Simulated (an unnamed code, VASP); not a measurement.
# La4Ge7: VASP beside the unnamed code

The input INCAR:

```
PREC = Accurate
ENCUT = 520
EDIFF = 1E-8
ISMEAR = -1
SIGMA = 0.05
LREAL = Auto
LASPH = T
NELM = 100
ALGO = Normal
ISIF = 2
LWAVE = F
LCHARG = F
GGA = PE
LEFG = T
NBANDS = 159
KPAR = 4
```

File KPOINTS:

```
regular mesh
0
Gamma
  6 6 3
```

Contents of POSCAR:

```
La4Ge7
1.0
    3.0897979100     -7.1063358200      0.0000000000
    3.0897979100      7.1063358200      0.0000000000
    0.0000000000      0.0000000000     12.3627589100
La Ge
8 14
Direct
    0.9949577700      0.4868978600      0.3793494100
    0.0050422300      0.5131021400      0.8793494100
    0.5131021400      0.0050422300      0.1206505900
    0.4868978600      0.9949577700      0.6206505900
    0.4963538300      0.5036461700      0.2500000000
    0.5036461700      0.4963538300      0.7500000000
    0.0054682900      0.0054682900      0.0000000000
    0.9945317100      0.9945317100      0.5000000000
    0.9275853300      0.0724146700      0.2500000000
    0.0724146700      0.9275853300      0.7500000000
    0.0729469000      0.4135958900      0.1269385300
    0.9270531000      0.5864041100      0.6269385300
    0.5864041100      0.9270531000      0.3730614700
    0.4135958900      0.0729469000      0.8730614700
    0.9592400500      0.6484568400      0.1518952000
    0.0407599500      0.3515431600      0.6518952000
    0.3515431600      0.0407599500      0.3481048000
    0.6484568400      0.9592400500      0.8481048000
    0.5954834400      0.4231056200      0.0102089400
    0.4045165600      0.5768943800      0.5102089400
    0.5768943800      0.4045165600      0.4897910600
    0.4231056200      0.5954834400      0.9897910600
```

Input for the unnamed code:

```yaml
crystal:
  lattice:
    - [3.08979791, -7.10633582, 0.0]
    - [3.08979791, 7.10633582, 0.0]
    - [0.0, 0.0, 12.36275891]
  atoms:
    - { symbol: La, position: [0.99495777, 0.48689786, 0.37934941] }
    - { symbol: La, position: [0.00504223, 0.51310214, 0.87934941] }
    - { symbol: La, position: [0.51310214, 0.00504223, 0.12065059] }
    - { symbol: La, position: [0.48689786, 0.99495777, 0.62065059] }
    - { symbol: La, position: [0.49635383, 0.50364617, 0.25] }
    - { symbol: La, position: [0.50364617, 0.49635383, 0.75] }
    - { symbol: La, position: [0.00546829, 0.00546829, 0.0] }
    - { symbol: La, position: [0.99453171, 0.99453171, 0.5] }
    - { symbol: Ge, position: [0.92758533, 0.07241467, 0.25] }
    - { symbol: Ge, position: [0.07241467, 0.92758533, 0.75] }
    - { symbol: Ge, position: [0.0729469, 0.41359589, 0.12693853] }
    - { symbol: Ge, position: [0.9270531, 0.58640411, 0.62693853] }
    - { symbol: Ge, position: [0.58640411, 0.9270531, 0.37306147] }
    - { symbol: Ge, position: [0.41359589, 0.0729469, 0.87306147] }
    - { symbol: Ge, position: [0.95924005, 0.64845684, 0.1518952] }
    - { symbol: Ge, position: [0.04075995, 0.35154316, 0.6518952] }
    - { symbol: Ge, position: [0.35154316, 0.04075995, 0.3481048] }
    - { symbol: Ge, position: [0.64845684, 0.95924005, 0.8481048] }
    - { symbol: Ge, position: [0.59548344, 0.42310562, 0.01020894] }
    - { symbol: Ge, position: [0.40451656, 0.57689438, 0.51020894] }
    - { symbol: Ge, position: [0.57689438, 0.40451656, 0.48979106] }
    - { symbol: Ge, position: [0.42310562, 0.59548344, 0.98979106] }
kpoints:
  mp_grid: { grid: [6, 6, 3] }
scf:
  occupations: { method: fermi_dirac, width: 0.05 }
hamiltonian:
  xc: pbe
  pseudopotentials: { kind: paw }
output:
  forces: true
  stress: true
  populations: true
  efg:
    quadrupole_moments_barn: { La: 0.206, Ge: -0.196 }
    contact_densities: true
```

Alike in both runs: task electric field gradients; functional PBE; k mesh 6 × 6 × 3; occupations fermi-dirac, width 0.05 eV; no spin polarisation.

```csv
,VASP,unnamed code
version,VASP 6.6.1,unnamed code
potentials or method,"VASP PAW PBE potentials, release 64 (La, Ge_d)","plane-wave PAW, scalar-relativistic"
plane-wave cutoff (eV),520,420
valence electrons in the cell,284,284
```

|  | VASP | unnamed code | unnamed code less VASP |
| --- | --- | --- | --- |
| pressure (GPa) | 0.5 | 0.6 | +0.07 |
| traceless stress, the component that is largest in VASP (GPa) | 0.73 | 0.72 | -0.010 |
| rms of the force components (eV/Å) | 0.082 | 0.080 | -0.0022 |
| size of Vzz on the site where it differs most (V/Å²) | 144.3 | 152.6 | +8.35 |

Atom by atom the forces differ by 0.003 eV/Å (rms over components).

Neither program's run includes spin-orbit coupling.

Cost of the runs:

|  | VASP | unnamed code |
| --- | --- | --- |
| wall time | not given | 9.9 min |
| run on | 4 cores (one MPI rank each) | 2 threads |
| processor | Intel Xeon Platinum 8488C (Sapphire Rapids) | Arm Neoverse N1 |
| launch command | `mpirun -np 4 vasp_std > vasp.out` | `dft run input.yaml --threads 2 --pin off --max-ram 5120MiB --backend cpu --events-out ev --progress --plain --runs-dir out` |

Each time is that of a single run on a shared host, so it is rough. A time includes anything else that the run computed. The unnamed code was a development build. These times show the scale of the cost.
